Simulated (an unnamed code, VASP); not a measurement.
# Two plane-wave programs on Rb2In

```
Rb In
1.0
     0.00000    3.96853    3.96853
     3.96853    0.00000    3.96853
     3.96853    3.96853    0.00000
Rb In
2 1
Direct
  0.25000 0.25000 0.25000
  0.75000 0.75000 0.75000
  0.00000 0.00000 0.00000
```

Alike in both runs: task relaxation of cell and atoms; functional PBE; k mesh 4 × 4 × 4; occupations gaussian, width 0.1 eV; no spin polarisation.

|  | VASP | unnamed code |
| --- | --- | --- |
| version | VASP 6.6.1 | unnamed code |
| potentials or method | VASP PAW PBE potentials, release 64 (Rb_sv, In_d) | scalar-relativistic, plane waves, PAW |
| plane-wave cutoff (eV) | 500 | 420 |
| valence electrons in the cell | 31 | 31 |

VASP gave:

```
gap on the k mesh at the Fermi level, each at its own relaxed structure (eV)  : none
relaxed volume (Å³/atom)                                                      : 62.85
relaxed length of the cell vector where the two differ most in proportion (Å) : 6.437
```

**Question.** Which values does the unnamed code return?

**Answer.** gap on the k mesh at the Fermi level, each at its own relaxed structure (eV): none; relaxed volume (Å³/atom): 60.80; relaxed length of the cell vector where the two differ most in proportion (Å): 6.366.

A gap of «none» marks a metal or a gap that the smearing closes.

Noted on VASP's run: the volume moved by over 15 %.

Run times:

|  | VASP | unnamed code |
| --- | --- | --- |
| wall time | not given | 7.3 s |
| run on | 1 core | 1 thread |
| processor | Intel Xeon 8259CL | Arm Neoverse V2 |
| launch command | `mpirun -np 1 vasp_std > vasp.out` | `dft run input.yaml --threads 1 --pin off --max-ram 2048MiB --backend cpu --events-out ev --progress --plain --runs-dir out` |

Each time is that of a single run on a host shared with other jobs, which can slow it. The unnamed code's time covers its whole relaxation, of 5 steps. The unnamed code was a development build.
